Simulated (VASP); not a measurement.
# GaSb in VASP: single point with PBE

Aim: the single point of GaSb with PBE.

Program: VASP 6.6.1. These are calculated values, not measurements. Logs are shortened: lines on timing, memory, paths and dates and some standing lists are left out, and cuts for length are marked.

## (1) The cell of the first run

The cell holds a slab with vacuum, 8 atoms: a = 4.394 Å, b = 6.214 Å, c = 26.034 Å, α = 90.00°, β = 90.00°, γ = 90.00°.

## (2) Single point, PBE

File INCAR:

```
SYSTEM = GaSb
PREC = Accurate ; ENCUT = 400
EDIFF = 1E-6 ; ISMEAR = 0
SIGMA = 0.05 ; LREAL = .FALSE.
LASPH = .TRUE. ; NELM = 120
ALGO = Normal ; ISIF = 2
LWAVE = .FALSE. ; LCHARG = .FALSE.
LDIPOL = .TRUE. ; IDIPOL = 3
DIPOL = 0.5 0.5 0.371 ; GGA = PE
NBANDS = 46 ; GGA_COMPAT = .FALSE.
NELMDL = -8
```

File KPOINTS:

```
Automatic mesh
0
G
  8 6 1
  0 0 0
```

File POSCAR:

```
GaSb
1.0
    4.3941958043      0.0000000000      0.0000000000
    0.0000000000      6.2143313033      0.0000000000
    0.0000000000      0.0000000000     26.0338588076
Ga Sb
4 4
Direct
    0.0000000000     -0.0646986642      0.2617268009
    0.5000000000      0.3556305113      0.3229217694
    0.0000000000     -0.1346057274      0.4100479600
    0.5000000000      0.2939244823      0.5049451059
    0.5000000000      0.1449142234      0.2321980755
    0.0000000000      0.6067087373      0.3273607783
    0.5000000000      0.1162385702      0.4110376164
    0.0000000000      0.6258171637      0.4992179898
```

Potentials or basis: VASP PAW PBE potentials, release 64 (Ga_d, Sb).

On the command line:

```
$ cat potpaw_PBE.64/Ga_d/POTCAR potpaw_PBE.64/Sb/POTCAR > POTCAR
$ mpirun -np 1 vasp_std > vasp.out
```

OUTCAR:

```text
SYSTEM = GaSb
   PREC = Accurate
   ENCUT = 400
   EDIFF = 1E-6
   ISMEAR = 0
   LREAL = .FALSE.
   LASPH = .TRUE.
   NELM = 120
   ISIF = 2
   GGA = PE
   NELMDL = -8

 ion  position               nearest neighbor table
   1  0.000  0.935  0.262-   6 2.66   5 2.67   5 2.67
   2  0.500  0.356  0.323-   6 2.70   6 2.70   5 2.70   7 2.73
   3  0.000  0.865  0.410-   6 2.69   7 2.69   7 2.69   8 2.76
   4  0.500  0.294  0.505-   7 2.68   8 3.02   8 3.02
   5  0.500  0.145  0.232-   1 2.67   1 2.67   2 2.70
   6  0.000  0.607  0.327-   1 2.66   3 2.69   2 2.70   2 2.70
   7  0.500  0.116  0.411-   4 2.68   3 2.69   3 2.69   2 2.73
   8  0.000  0.626  0.499-   3 2.76   4 3.02   4 3.02

  LATTYP: Found a simple orthorhombic cell.
 ALAT       =     4.3941958043
 B/A-ratio  =     1.4142135626
 C/A-ratio  =     5.9246014441

  Lattice vectors:

 A1 = (   4.3941958043,   0.0000000000,   0.0000000000)
 A2 = (   0.0000000000,   6.2143313033,   0.0000000000)
 A3 = (   0.0000000000,   0.0000000000,  26.0338588076)

Analysis of symmetry for initial positions (statically):
=====================================================================
 Subroutine PRICEL returns:
 Original cell was already a primitive cell.

 Routine SETGRP: Setting up the symmetry group for a
 simple orthorhombic supercell.

 Subroutine GETGRP returns: Found  2 space group operations
 (whereof  2 operations were pure point group operations)
 out of a pool of  8 trial point group operations.

The static configuration has the point symmetry C_1h.

Analysis of symmetry for dynamics (positions and initial velocities):
=====================================================================
 Subroutine PRICEL returns:
 Original cell was already a primitive cell.

 Routine SETGRP: Setting up the symmetry group for a
 simple orthorhombic supercell.

 Subroutine GETGRP returns: Found  2 space group operations
 (whereof  2 operations were pure point group operations)
 out of a pool of  8 trial point group operations.

The dynamic configuration has the point symmetry C_1h.

 Subroutine INISYM returns: Found  2 space group operations
 (whereof  2 operations are pure point group operations),
 and found     1 'primitive' translations

[... 108 lines left out ...]
   ISYM   =      2    0-nonsym 1-usesym 2-fastsym
   POTIM  = 0.5000    time-step for ionic-motion
   TEBEG  =    0.0;   TEEND  =   0.0 temperature during run
   PSTRESS=    0.0 pullay stress
   NELECT =      72.0000    total number of electrons
   NUPDOWN=      -1.0000    fix difference up-down
   EMIN   =  10.00;   EMAX   =-10.00  energy-range for DOS
   EFERMI =   0.00;   METHOD = LEGACY
   ISMEAR =     0;   SIGMA  =   0.05  broadening in eV -4-tet -1-fermi 0-gaus
   EFERMI_NEDOS =   21; number of points for ismear=-14 and -15
   IALGO  =     38    algorithm
   IMIX   =      4    mixing-type and parameters
     AMIX     =   0.40;   BMIX     =  1.00
     AMIX_MAG =   1.60;   BMIX_MAG =  1.00
  volume/ion in A,a.u.               =      88.86       599.68
  Fermi-wavevector in a.u.,A,eV,Ry     =   0.763100  1.442050  7.922970  0.582322
  Thomas-Fermi vector in A             =   1.862708
   LORBIT       =      0    0 simple, 1 ext, 2 COOP (PROOUT), +10 PAW based schemes
   GGA     = PE    functional components
   LHFCALC =     F    Hartree Fock is set to
   AEXX    =    0.0000 exact exchange contribution
   IVDW    =     0    specifies the selected vdW correction
   LEPSILON=     F    determine dielectric tensor
   LRPA    =     F    only Hartree local field effects (RPA)
 non-spin polarized calculation
 Gauss-broadening in eV      SIGMA  =   0.05
  energy-cutoff  :      400.00
  volume of cell :      710.91
 maximum number of plane-waves:     12975
 NGX is ok and might be reduce to    30
   NGX = 15   NGY = 21   NGZ = 85

 dipolmoment           0.000000      0.000000     -0.029191 electrons x Angstroem

 number of electron      72.0000032 magnetization

 dipolmoment           0.000000      0.000000      0.035569 electrons x Angstroem

 Free energy of the ion-electron system (eV)
  ---------------------------------------------------
  ext. energy  EPLUGINS =         0.00000000
  ---------------------------------------------------
  free energy    TOTEN  =       -26.65338275 eV

  energy without entropy =      -26.64785457  energy(sigma->0) =      -26.65061866

 E-fermi :  -1.6562     XC(G=0):  -3.6359

 val. band max:       -1.7098134483   @ k =   0.5000   0.3333   0.0000
 cond. band min:      -1.6521427172   @ k =   0.3750   0.3333   0.0000
 fundamental gap:      0.0576707311
 Fermi energy:        -1.6561731318

 k-point     1 :       0.0000    0.0000    0.0000
  band No.  band energies     occupation
      1     -16.6782      2.00000
      2     -16.6241      2.00000
      3     -16.5946      2.00000
      4     -16.5342      2.00000
      5     -16.5291      2.00000
      6     -16.4844      2.00000
[... 969 lines left out ...]
     45       2.5414      0.00000
     46       2.6440      0.00000

------------------------ aborting loop because EDIFF is reached ----------------------------------------

 vacuum level on the upper side and lower side of the slab       (xc-potential included)        -0.099        -0.333

  FORCE on cell =-STRESS in cart. coord.  units (eV):
  Direction    XX          YY          ZZ          XY          YZ          ZX
  --------------------------------------------------------------------------------------
  -------------------------------------------------------------------------------------
  Total       -3.6381862     -3.2962986      0.2917542      0.0000000      2.1892453      0.0000000
  in kB       -8.1994203     -7.4289045      0.6575298      0.0000000      4.9339262      0.0000000
  external PRESSURE =      -4.9902650 kB  Pullay stress =       0.0000000 kB

 VOLUME and BASIS-vectors are now :
 -----------------------------------------------------------------------------
  energy-cutoff  :      400.00
  volume of cell :      710.91
      direct lattice vectors                 reciprocal lattice vectors
     4.394195804  0.000000000  0.000000000     0.227572927  0.000000000  0.000000000
     0.000000000  6.214331303  0.000000000     0.000000000  0.160918360  0.000000000
     0.000000000  0.000000000 26.033858808     0.000000000  0.000000000  0.038411517

 POSITION                                       TOTAL-FORCE (eV/Angst)
 -----------------------------------------------------------------------------------
      0.00000      5.81227      6.81376         0.000000     -0.139279     -0.064345
      2.19710      2.21001      8.40690         0.000000      0.136603     -0.121773
      0.00000      5.37785     10.67513         0.000000     -0.548983      0.189292
      2.19710      1.82654     13.14567         0.000000      1.251098     -0.346676
      2.19710      0.90054      6.04501         0.000000      0.007716      0.053421
      0.00000      3.77029      8.52246         0.000000      0.022103     -0.050344
      2.19710      0.72234     10.70090         0.000000     -0.280228     -0.092453
      0.00000      3.88904     12.99657         0.000000     -0.449030      0.432879
 -----------------------------------------------------------------------------------
    total drift:                                0.000000     -0.003607     -0.000604

  FREE ENERGIE OF THE ION-ELECTRON SYSTEM (eV)
  ---------------------------------------------------
  free  energy   TOTEN  =       -26.6533827472 eV

  energy  without entropy=      -26.6478545696  energy(sigma->0) =      -26.65061866

 vacuum level on the upper side and lower side of the slab         2.920         2.681
```

OSZICAR:

```text
N       E                     dE             d eps       ncg     rms          rms(c)
DAV:   1     0.406658524535E+03    0.40666E+03   -0.26552E+04  2280   0.112E+03
DAV:   2     0.132615425187E+02   -0.39340E+03   -0.38415E+03  2288   0.268E+02
DAV:   3    -0.252915337697E+02   -0.38553E+02   -0.38193E+02  2210   0.930E+01
[... 17 lines left out ...]
DAV:  21    -0.266533331067E+02   -0.61946E-04   -0.27457E-06  1668   0.948E-03    0.110E-03
DAV:  22    -0.266533687768E+02   -0.35670E-04   -0.19896E-06  1542   0.493E-03    0.576E-04
DAV:  23    -0.266533770149E+02   -0.82381E-05   -0.30659E-07  1490   0.296E-03    0.395E-04
DAV:  24    -0.266533818620E+02   -0.48471E-05   -0.40510E-07  1448   0.399E-03    0.313E-04
DAV:  25    -0.266533827472E+02   -0.88525E-06   -0.65743E-08  1338   0.176E-03
   1 F= -.26653383E+02 E0= -.26650619E+02  d E =-.552818E-02
```

stdout:

```text
POSCAR found type information on POSCAR GaSb
 POSCAR found :  2 types and       8 ions
 scaLAPACK will be used
 LDA part: xc-table for (Slater+PW92), standard interpolation
 POSCAR, INCAR and KPOINTS ok, starting setup
 FFT: planning ... GRIDC
 FFT: planning ... GRID_SOFT
 FFT: planning ... GRID
 WAVECAR not read
 entering main loop
```

Run time: 11 min. Hardware: 1 thread of Intel Xeon Platinum 8375C at 2.90GHz (Ice Lake), shared host; peak memory 0.7 GiB.

Results:

- Free energy: -26.6534 eV
- Largest force: 1.298 eV/Å
- Band gap on the k mesh: zero (bands 36 and 37 overlap by 0.38 eV)

Forces on the atoms (eV/Å):
```
Ga   0.000 -0.139 -0.064
Ga   0.000  0.137 -0.122
Ga   0.000 -0.549  0.189
Ga   0.000  1.251 -0.347
Sb   0.000  0.008  0.053
Sb   0.000  0.022 -0.050
Sb   0.000 -0.280 -0.092
Sb   0.000 -0.449  0.433
```

Caveat: spin-orbit coupling is left out, which moves the levels of the heavy elements.

The gap in the log of VASP goes by the Fermi energy; the results here count the filled bands.